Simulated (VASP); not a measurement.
TaS2: single point with PBEsol+D3(BJ)

System: TaS2, a slab with vacuum.

```
S Ta
1.0
     3.22492    0.00000    0.00000
    -1.61246    2.79286    0.00000
     0.00000    0.00000   24.52000
S Ta
2 1
Direct
  0.66667 0.33333 0.31649
  0.66667 0.33333 0.44519
  0.33333 0.66667 0.38098
```

| Item | Value |
| --- | --- |
| Program | VASP 6.6.1 |
| Task | single point |
| Functional | PBEsol |
| Dispersion | D3(BJ) |
| Potentials or basis | VASP PAW PBE potentials, release 64 (S, Ta_pv) |
| Cutoff | 400 eV |
| k mesh | 12 × 12 × 1 |
| Occupations | gaussian, width 0.04 eV |
| Spin | no spin polarisation |
| Dipole correction | yes |
| Further INCAR settings | ALGO = Normal; EDIFF = 1e-06; NBANDS = 18; NELMDL = -8 |

| Quantity | Value |
| --- | --- |
| Largest force | 0.091 eV/Å |
| Band gap on the k mesh | zero (an odd number of electrons rules out a gap without spin polarisation) |
| Dispersion energy per atom | -0.246 eV |

Forces in eV/Å, atoms in the order of the input:
```
S    0.000  0.000  0.011
S    0.000  0.000  0.080
Ta   0.000  0.000 -0.091
```

Levels at points of the mesh, in eV from the Fermi level:
```
           k point  band 8  band 9  band 10  band 11  band 12  band 13  band 14  band 15
(0.00, 0.00, 0.00)   -2.18   -1.71    -0.96    -0.96     0.86     3.64     3.64     3.66
(0.50, 0.00, 0.00)   -3.87   -2.78    -1.66    -0.90    -0.27     4.22     4.49     4.67
```

Run time: 85 s on 1 thread of Intel Xeon 8481C, with other jobs on the host, peak memory 0.3 GiB.

Caveat: the PAW data sets were made with another functional, which shifts forces and pressure a little; spin-orbit coupling is left out, which moves the levels of the heavy elements; an odd number of electrons without spin polarisation forces a metal; a magnetic or distorted state may lie lower.
